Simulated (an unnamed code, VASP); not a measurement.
## K: VASP beside the unnamed code

File INCAR:

```
SYSTEM = K
PREC = Accurate ; ENCUT = 520
EDIFF = 1E-7 ; ISMEAR = -1
SIGMA = 0.1 ; LREAL = .FALSE.
LASPH = .TRUE. ; NELM = 100
ALGO = Normal ; ISIF = 2
LWAVE = .FALSE. ; LCHARG = .FALSE.
NBANDS = 10
```

Contents of KPOINTS:

```
Automatic mesh
0
G
  15 15 15
  0 0 0
```

The input POSCAR:

```
K
1.0
   -2.4188935940      2.4188935940      2.4188935940
    2.4188935940     -2.4188935940      2.4188935940
    2.4188935940      2.4188935940     -2.4188935940
K
1
Direct
    0.0000000000      0.0000000000      0.0000000000
```

Input for the unnamed code:

```yaml
crystal:
  lattice:
    - [-2.418893594, 2.418893594, 2.418893594]
    - [2.418893594, -2.418893594, 2.418893594]
    - [2.418893594, 2.418893594, -2.418893594]
  atoms:
    - { symbol: K, position: [0.0, 0.0, 0.0] }
hamiltonian:
  xc: lda
  pseudopotentials:
    kind: paw
    paw:
      K: "pseudopotentials/K.paw"
basis:
  ecutwfc: 420
  fft_grid_basis: typed
kpoints:
  mp_grid: { grid: [15, 15, 15], shift: [0, 0, 0] }
magnetization:
  spin_polarized: false
scf:
  occupations: { method: fermi_dirac, width: 0.1 }
output:
  stress: true
```

Alike in both runs: task single point; functional LDA; k mesh 15 × 15 × 15; occupations fermi-dirac, width 0.1 eV; no spin polarisation.

|  | VASP | unnamed code |
| --- | --- | --- |
| version | VASP 6.6.1 | unnamed code |
| potentials or method | VASP PAW LDA potentials, release 64 (K_sv), cutoff 520 eV | plane waves (420 eV) with PAW, scalar-relativistic |
| valence electrons in the cell | 9 | 9 |

```csv
,VASP,unnamed code,unnamed code less VASP
pressure (GPa),0.7,0.7,+0.02
```

LDA's correlation is that of Perdew and Zunger in VASP and of Perdew and Wang (1992) in the unnamed code.
